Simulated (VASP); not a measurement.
# ZnS (F-43m) in VASP: single point with PBE

Aim: the single point of ZnS with PBE.

All numbers are computed with VASP 6.6.1; they aren't measurements. Logs are shortened: lines on timing, memory, paths and dates and some standing lists are left out, and cuts for length are marked.

### Step 1. The cell of the first run

The structure is cubic, space group F-43m (No. 216). The conventional cell has a = 5.444 Å, b = 5.444 Å, c = 5.444 Å, α = 90.00°, β = 90.00°, γ = 90.00°. Within 3.1 Å of Zn (site symmetry -43m) lie 4 S at 2.36 Å. Within 3.1 Å of S (site symmetry -43m) lie 4 Zn at 2.36 Å.

### Step 2. Single point, PBE

INCAR

```
PREC = Accurate
ENCUT = 500
EDIFF = 1E-6
ISMEAR = 0
SIGMA = 0.1
LREAL = F
LASPH = T
NELM = 120
ALGO = Normal
ISIF = 2
LWAVE = F
LCHARG = T
GGA = PE
LELF = T
LVHAR = T
NBANDS = 26
GGA_COMPAT = F
```

KPOINTS

```
regular mesh
0
Gamma
  6 4 6
```

POSCAR

```
ZnS
1.0
    3.8492408844      0.0000000000      0.0000000000
    0.0000000000      5.4436486850      0.0000000000
    0.0000000000      0.0000000000      3.8492408844
Zn S
2 2
Direct
    0.0000000000      0.0000000000      0.0000000000
    0.5000000000      0.5000000000      0.5000048000
    0.5000000000      0.2500000000      0.0000000000
    0.0000000000      0.7500000000      0.5000048000
```

Potentials or basis: VASP PAW PBE potentials, release 64 (Zn, S).

Run with:

```console
$ cat potpaw_PBE.64/Zn/POTCAR potpaw_PBE.64/S/POTCAR > POTCAR
$ mpirun -np 1 vasp_std > vasp.out
```

OUTCAR:

```text
PREC = Accurate
   ENCUT = 500
   EDIFF = 1E-6
   ISMEAR = 0
   LREAL = F
   LASPH = T
   NELM = 120
   ISIF = 2
   GGA = PE

 ion  position               nearest neighbor table
   1  0.000  0.000  0.000-   4 2.36   3 2.36   3 2.36   4 2.36
   2  0.500  0.500  0.500-   3 2.36   4 2.36   4 2.36   3 2.36
   3  0.500  0.250  0.000-   2 2.36   1 2.36   1 2.36   2 2.36
   4  0.000  0.750  0.500-   1 2.36   2 2.36   2 2.36   1 2.36

  LATTYP: Found a simple tetragonal cell.
 ALAT       =     3.8492408844
 C/A-ratio  =     1.4142135679

  Lattice vectors:

 A1 = (  -3.8492408844,   0.0000000000,   0.0000000000)
 A2 = (   0.0000000000,   0.0000000000,   3.8492408844)
 A3 = (   0.0000000000,   5.4436486850,   0.0000000000)

Analysis of symmetry for initial positions (statically):
=====================================================================
 Subroutine PRICEL returns following result:

  LATTYP: Found a face centered cubic cell.
 ALAT       =     5.4436356096

  Lattice vectors:

 A1 = (  -1.9246204422,   2.7218243425,   1.9246019658)
 A2 = (   0.0000000000,   0.0000000000,   3.8492408844)
 A3 = (   1.9246204422,   2.7218243425,   1.9246389186)

   2 primitive cells build up your supercell.

 Routine SETGRP: Setting up the symmetry group for a
 simple tetragonal supercell.

 Subroutine GETGRP returns: Found  8 space group operations
 (whereof  8 operations were pure point group operations)
 out of a pool of 16 trial point group operations.

The static configuration has the point symmetry D_2d.

Analysis of symmetry for dynamics (positions and initial velocities):
=====================================================================
 Subroutine PRICEL returns following result:

  LATTYP: Found a face centered cubic cell.
 ALAT       =     5.4436356096

  Lattice vectors:

 A1 = (  -1.9246204422,   2.7218243425,   1.9246019658)
 A2 = (   0.0000000000,   0.0000000000,   3.8492408844)
 A3 = (   1.9246204422,   2.7218243425,   1.9246389186)

   2 primitive cells build up your supercell.

 Routine SETGRP: Setting up the symmetry group for a
 simple tetragonal supercell.

 Subroutine GETGRP returns: Found  8 space group operations
 (whereof  8 operations were pure point group operations)
 out of a pool of 16 trial point group operations.

The dynamic configuration has the point symmetry D_2d.

 Subroutine INISYM returns: Found  8 space group operations
 (whereof  8 operations are pure point group operations),
 and found     2 'primitive' translations

----------------------------------------------------------------------------------------

                                     Primitive cell

  volume of cell :      40.3283

  direct lattice vectors                    reciprocal lattice vectors
    -1.924620442  2.721824343  1.924601966    -0.259791484  0.183700319  0.000000000
     0.000000000  0.000000000  3.849240884    -0.000002494 -0.183700319  0.259791484
     1.924620442  2.721824343  1.924638919     0.259791484  0.183700319  0.000000000

  length of vectors
     3.849231654  3.849240884  3.849250130     0.318178287  0.318178287  0.318178287

  position of ions in fractional coordinates (direct lattice)
     0.000000000  0.000000000  0.000000000
     0.750000000  0.750004800  0.750000000

  ion indices of the primitive-cell ions
   primitive index   ion index
                 1           1
                 2           4

----------------------------------------------------------------------------------------

 KPOINTS: regular mesh

Automatic generation of k-mesh.
 Grid dimensions read from file:
 generate k-points for:    6    4    6

 Generating k-lattice:

  Cartesian coordinates                     Fractional coordinates (reciprocal lattice)
     0.043298581  0.000000000  0.000000000     0.166666667  0.000000000  0.000000000
     0.000000000  0.045925080  0.000000000     0.000000000  0.250000000  0.000000000
     0.000000000  0.000000000  0.043298581     0.000000000  0.000000000  0.166666667

  Length of vectors
     0.043298581  0.045925080  0.043298581

  Shift w.r.t. Gamma in fractional coordinates (k-lattice)
     0.000000000  0.000000000  0.000000000

 Subroutine IBZKPT returns following result:
 ===========================================

 Found     30 irreducible k-points:

 Following reciprocal coordinates:
            Coordinates               Weight
  0.000000  0.000000  0.000000      1.000000
  0.166667  0.000000  0.000000      4.000000
  0.333333  0.000000  0.000000      4.000000
  0.500000  0.000000  0.000000      2.000000
  0.000000  0.250000  0.000000      2.000000
  0.166667  0.250000  0.000000      8.000000
[... 16 lines left out ...]
  0.500000  0.000000  0.333333      4.000000
  0.333333  0.250000  0.333333      8.000000
 [... further k-points ...]
   k-points           NKPTS =     30   k-points in BZ     NKDIM =     30   number of bands    NBANDS=     26
   number of dos      NEDOS =    301   number of ions     NIONS =      4
   total plane-waves  NPLWV =  31360
   dimension x,y,z NGX =    28 NGY =   40 NGZ =   28
   dimension x,y,z NGXF=    56 NGYF=   80 NGZF=   56
   ions per type =               2   2
   NGX,Y,Z   is equivalent  to a cutoff of  12.09, 12.22, 12.09 a.u.
   NGXF,Y,Z  is equivalent  to a cutoff of  24.19, 24.43, 24.19 a.u.
 SYSTEM =  unknown system
   PREC   = accura    normal or accurate (medium, high low for compatibility)
   ISTART =      0    job   : 0-new  1-cont  2-samecut
   ICHARG =      2    charge: 1-file 2-atom 10-const
   ISPIN  =      1    spin polarized calculation?
   LNONCOLLINEAR =      F non collinear calculations
   LSORBIT =      F    spin-orbit coupling
   LASPH  =      T    aspherical Exc in radial PAW
   ENCUT  =  500.0 eV  36.75 Ry    6.06 a.u.   7.02  9.93  7.02*2*pi/ulx,y,z
   NELM   =    120;   NELMIN=  2; NELMDL= -5     # of ELM steps
   EDIFF  = 0.1E-05   stopping-criterion for ELM
   LREAL  =      F    real-space projection
   EDIFFG = 0.1E-04   stopping-criterion for IOM
   NSW    =      0    number of steps for IOM
   IBRION =     -1    ionic relax: 0-MD 1-quasi-New 2-CG
   NFREE  =      0    steps in history (QN), initial steepest desc. (CG)
   ISIF   =      2    stress and relaxation
   ISYM   =      2    0-nonsym 1-usesym 2-fastsym
   POTIM  = 0.5000    time-step for ionic-motion
   TEBEG  =    0.0;   TEEND  =   0.0 temperature during run
   PSTRESS=    0.0 pullay stress
   NELECT =      36.0000    total number of electrons
   NUPDOWN=      -1.0000    fix difference up-down
   EMIN   =  10.00;   EMAX   =-10.00  energy-range for DOS
   EFERMI =   0.00;   METHOD = LEGACY
   ISMEAR =     0;   SIGMA  =   0.10  broadening in eV -4-tet -1-fermi 0-gaus
   EFERMI_NEDOS =   21; number of points for ismear=-14 and -15
   IALGO  =     38    algorithm
   IMIX   =      4    mixing-type and parameters
     AMIX     =   0.40;   BMIX     =  1.00
     AMIX_MAG =   1.60;   BMIX_MAG =  1.00
  volume/ion in A,a.u.               =      20.16       136.07
  Fermi-wavevector in a.u.,A,eV,Ry     =   1.251110  2.364256 21.296884  1.565277
  Thomas-Fermi vector in A             =   2.385073
   LORBIT       =      0    0 simple, 1 ext, 2 COOP (PROOUT), +10 PAW based schemes
   GGA     = PE    functional components
   LHFCALC =     F    Hartree Fock is set to
   AEXX    =    0.0000 exact exchange contribution
   IVDW    =     0    specifies the selected vdW correction
   LEPSILON=     F    determine dielectric tensor
   LRPA    =     F    only Hartree local field effects (RPA)
 non-spin polarized calculation
 Gauss-broadening in eV      SIGMA  =   0.10
  energy-cutoff  :      500.00
  volume of cell :       80.66
 maximum number of plane-waves:      2072
   NGX = 15   NGY = 19   NGZ = 15

 number of electron      35.9999936 magnetization

 Free energy of the ion-electron system (eV)
  ---------------------------------------------------
  ext. energy  EPLUGINS =         0.00000000
  ---------------------------------------------------
  free energy    TOTEN  =       -13.70251548 eV

  energy without entropy =      -13.70251548  energy(sigma->0) =      -13.70251548

 E-fermi :   2.3241     XC(G=0):  -9.5268

 val. band max:        1.9056949233   @ k =   0.0000   0.0000   0.0000
 cond. band min:       3.9241608691   @ k =   0.0000   0.0000   0.0000
 fundamental gap:      2.0184659458
 Fermi energy:         2.3240661983

 k-point     1 :       0.0000    0.0000    0.0000
  band No.  band energies     occupation
      1     -11.0844      2.00000
      2      -9.8991      2.00000
      3      -4.3570      2.00000
      4      -4.3490      2.00000
      5      -4.3490      2.00000
      6      -4.3490      2.00000
[... 18 lines left out ...]
     25      12.7315      0.00000
     26      13.6478      0.00000

 k-point     2 :       0.1667    0.0000    0.0000
  band No.  band energies     occupation
      1     -10.9517      2.00000
      2      -9.9020      2.00000
      3      -4.3492      2.00000
      4      -4.3284      2.00000
      5      -4.3181      2.00000
      6      -4.2987      2.00000
[... 18 lines left out ...]
     25      11.7972      0.00000
     26      12.4592      0.00000

 k-point     3 :       0.3333    0.0000    0.0000
  band No.  band energies     occupation
      1     -10.6099      2.00000
      2      -9.9739      2.00000
      3      -4.2977      2.00000
      4      -4.2737      2.00000
      5      -4.2560      2.00000
      6      -4.2393      2.00000
[... 18 lines left out ...]
     25      10.6520      0.00000
     26      10.9015      0.00000

 k-point     4 :       0.5000    0.0000    0.0000
  band No.  band energies     occupation
      1     -10.2216      2.00000
      2     -10.2216      2.00000
      3      -4.2293      2.00000
      4      -4.2293      2.00000
      5      -4.1995      2.00000
      6      -4.1995      2.00000
[... 18 lines left out ...]
     25       9.7921      0.00000
     26       9.7921      0.00000

 k-point     5 :       0.0000    0.2500    0.0000
  band No.  band energies     occupation
      1     -10.9346      2.00000
      2     -10.1016      2.00000
      3      -4.3717      2.00000
      4      -4.3656      2.00000
      5      -4.3117      2.00000
      6      -4.3117      2.00000
[... 18 lines left out ...]
     25      11.7138      0.00000
     26      11.9884      0.00000

 k-point     6 :       0.1667    0.2500    0.0000
  band No.  band energies     occupation
      1     -10.8149      2.00000
      2     -10.0751      2.00000
      3      -4.3344      2.00000
      4      -4.3060      2.00000
      5      -4.3020      2.00000
      6      -4.2993      2.00000
[... 427 lines left out ...]
 k-point    21 :       0.5000    0.5000    0.1667
  band No.  band energies     occupation
      1     -10.1254      2.00000
      2     -10.1254      2.00000
      3      -4.2333      2.00000
      4      -4.2333      2.00000
      5      -4.2041      2.00000
      6      -4.2041      2.00000
[... 18 lines left out ...]
     25      10.6977      0.00000
     26      10.6977      0.00000

 k-point    22 :       0.3333    0.0000    0.3333
  band No.  band energies     occupation
      1     -10.2375      2.00000
      2      -9.8949      2.00000
      3      -4.3800      2.00000
      4      -4.2514      2.00000
      5      -4.1237      2.00000
      6      -4.1236      2.00000
[... 18 lines left out ...]
     25      11.2183      0.00000
     26      11.6467      0.00000

 k-point    23 :       0.5000    0.0000    0.3333
  band No.  band energies     occupation
      1      -9.9849      2.00000
      2      -9.9849      2.00000
      3      -4.3273      2.00000
      4      -4.3273      2.00000
      5      -4.0733      2.00000
      6      -4.0733      2.00000
[... 18 lines left out ...]
     25      12.8428      0.00000
     26      12.8530      0.00000

 k-point    24 :       0.3333    0.2500    0.3333
  band No.  band energies     occupation
      1     -10.1834      2.00000
      2      -9.9406      2.00000
      3      -4.3002      2.00000
      4      -4.2452      2.00000
      5      -4.1597      2.00000
      6      -4.0999      2.00000
[... 18 lines left out ...]
     25      11.3226      0.00000
     26      11.5868      0.00000

 [... further k-points ...]
[... 5 lines left out ...]
  --------------------------------------------------------------------------------------
  -------------------------------------------------------------------------------------
  Total        0.0699227      0.0559515      0.0699227      0.0000000     -0.0000000      0.0000000
  in kB        1.3889566      1.1114298      1.3889566      0.0000000     -0.0000000      0.0000000
  external PRESSURE =       1.2964477 kB  Pullay stress =       0.0000000 kB

 VOLUME and BASIS-vectors are now :
 -----------------------------------------------------------------------------
  energy-cutoff  :      500.00
  volume of cell :       80.66
      direct lattice vectors                 reciprocal lattice vectors
     3.849240884  0.000000000  0.000000000     0.259791484  0.000000000  0.000000000
     0.000000000  5.443648685  0.000000000     0.000000000  0.183700319  0.000000000
     0.000000000  0.000000000  3.849240884     0.000000000  0.000000000  0.259791484

 POSITION                                       TOTAL-FORCE (eV/Angst)
 -----------------------------------------------------------------------------------
      0.00000      0.00000      0.00000        -0.000000      0.000000     -0.000000
      1.92462      2.72182      1.92464        -0.000000      0.000000     -0.000000
      1.92462      1.36091      0.00000         0.000000      0.000000      0.000000
      0.00000      4.08274      1.92464         0.000000      0.000000      0.000000
 -----------------------------------------------------------------------------------
    total drift:                                0.000000      0.000002     -0.012287

  FREE ENERGIE OF THE ION-ELECTRON SYSTEM (eV)
  ---------------------------------------------------
  free  energy   TOTEN  =       -13.7025154817 eV

  energy  without entropy=      -13.7025154817  energy(sigma->0) =      -13.70251548
```

It used 67 s of CPU time on 1 thread of Intel Xeon 8481C, with other jobs on the host.

What came out:

```yaml
Free_energy: -13.7025 eV
Pressure: 0.1 GPa
Band_gap_on_the_k_mesh: 2.02 eV
```
